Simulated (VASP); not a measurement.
SnSe2:

```
CELL_PARAMETERS angstrom
3.81100 0.00000 0.00000
-1.90550 3.30042 0.00000
0.00000 0.00000 6.13600
ATOMIC_POSITIONS crystal
Sn 0.00000 0.00000 0.00000
Se 0.33333 0.66667 0.24900
Se 0.66667 0.33333 0.75100
```

- Program: VASP 6.6.1
- Task: relaxation of cell and atoms
- Functional: PBE
- Potentials or basis: VASP PAW PBE potentials, release 64 (Sn_d, Se)
- Cutoff: 500 eV
- k mesh: 6 × 6 × 4
- Occupations: gaussian, width 0.01 eV
- Spin: no spin polarisation

At the start: pressure 5.7 GPa; volume 25.73 Å³/atom.

How do energy, volume and symmetry change on relaxing?

Over 17 steps the energy falls by 41.6 meV/atom and the volume is 29.83 Å³/atom (+16.0 %); space group P-3m1 (No. 164, to 0.1 Å) before and after.

Step by step:
```tsv
step	energy change (eV)	largest force (eV/Å)	pressure (GPa)	volume (Å³)
1	0.0000	0.7963	5.65	77.18
2	-0.0417	0.6329	-3.31	87.77
3	-0.1089	0.0725	0.01	82.79
4	-0.1089	0.0575	0.10	82.67
5	-0.1099	0.0662	0.11	82.79
6	-0.1123	0.0920	0.14	83.13
7	-0.1135	0.1436	0.22	83.78
8	-0.1137	0.1274	0.19	83.59
9	-0.1145	0.1224	0.18	83.78
10	-0.1167	0.1065	0.12	84.35
11	-0.1201	0.0744	0.03	85.50
12	-0.1234	0.0060	-0.08	87.81
13	-0.1235	0.0126	-0.10	88.45
14	-0.1243	0.0245	0.08	88.81
15	-0.1244	0.0307	0.17	89.00
16	-0.1244	0.0555	-0.14	90.08
17	-0.1247	0.0093	0.03	89.50
```

Final structure:
```
Sn Se
1.0
     3.87495    0.00000    0.00000
    -1.93748    3.35581    0.00000
     0.00000    0.00000    6.88300
Sn Se
1 2
Direct
  0.00000 0.00000 0.00000
  0.33333 0.66667 0.23170
  0.66667 0.33333 0.76830
```

Caveat: the volume moved by over 15 % at a fixed basis, so the end points are rough; this functional lacks dispersion, which binds layers or chains, so the pressure and a relaxed spacing across them are unreliable.

The PBE cell relaxation behind this (3 atoms in its input) took 5.2 min of wall time on one MPI rank of Intel Xeon 8481C. Launch command: `mpirun -np 1 vasp_std > vasp.out`. The host was shared, so the time is rough.
